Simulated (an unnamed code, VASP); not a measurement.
**AlN: VASP beside the unnamed code**

File INCAR:

```
SYSTEM = AlN
PREC = Accurate
ENCUT = 520
EDIFF = 1E-7
ISMEAR = 0
SIGMA = 0.05
LREAL = .False.
LASPH = .True.
NELM = 100
ALGO = Normal
ISIF = 2
LWAVE = .False.
LCHARG = .False.
GGA = PE
IBRION = 2
NSW = 50
EDIFFG = -0.01
```

Contents of KPOINTS:

```
regular mesh
0
Gamma
  9 9 6
  0 0 0
```

Contents of POSCAR:

```
AlN
1.0
    3.1298889828      0.0000000000     -0.4694833474
   -1.5649444914      2.7105633702      0.2347416737
   -0.7525434444      0.0000000000      4.9166171702
Al N
2 2
Direct
    0.3333333333      0.6666666667      0.0017290859
    0.6666666667      0.3333333333      0.5017290859
    0.3333333333      0.6666666667      0.3832709141
    0.6666666667      0.3333333333      0.8832709141
```

Input for the unnamed code:

```yaml
crystal:
  lattice:
    - [3.1298889828, 0.0, -0.4694833474]
    - [-1.5649444914, 2.7105633702, 0.2347416737]
    - [-0.7525434444, 0.0, 4.9166171702]
  atoms:
    - { symbol: Al, position: [0.3333333333, 0.6666666667, 0.0017290859] }
    - { symbol: Al, position: [0.6666666667, 0.3333333333, 0.5017290859] }
    - { symbol: "N", position: [0.3333333333, 0.6666666667, 0.3832709141] }
    - { symbol: "N", position: [0.6666666667, 0.3333333333, 0.8832709141] }
basis:
  ecutwfc: 520.0
kpoints:
  mp_grid: { grid: [9, 9, 6] }
hamiltonian:
  xc: pbe
  pseudopotentials: { kind: paw, paw: { folder: soft_1 } }
scf:
  occupations: { method: gaussian, width: 0.05 }
output:
  forces: true
  stress: true
  eigenvalues: true
  write_density: true
  write_potential: true
  elf: true
  volumetric_format: npy
relax:
  adjacent_minimum: "off"
  f_tol: 0.01
  max_steps: 30
```

Change from the starting cell: engineering shear strain xz -0.3000, normal strain along z -0.0200.

Alike in both runs: task relaxation of the atoms; functional PBE; k mesh 9 × 9 × 6; occupations gaussian, width 0.05 eV; no spin polarisation.

```csv
,VASP,unnamed code
version,VASP 6.6.1,unnamed code
potentials or method,"VASP PAW PBE potentials, release 64 (Al, N)","scalar-relativistic, plane waves, PAW"
plane-wave cutoff (eV),520,520
valence electrons in the cell,16,16
```

|  | VASP | unnamed code | unnamed code less VASP |
| --- | --- | --- | --- |
| gap on the k mesh at the Fermi level, each at its own relaxed structure (eV) | 2.37 | 2.37 | -0.004 |

The unnamed code's warnings: stress scf threshold loose.

Time and hardware:

- unnamed code: 91 s of wall time on 1 thread of an Arm Neoverse N1, started by `dft run input.yaml --threads 1 --pin off --max-ram 2048MiB --backend cpu --events-out ev --progress --plain --runs-dir out`.

Each run was timed once on a host shared with other jobs, which can slow it. The unnamed code's time covers its whole relaxation, of 5 steps. The unnamed code was a development build. These times show the scale of the cost.
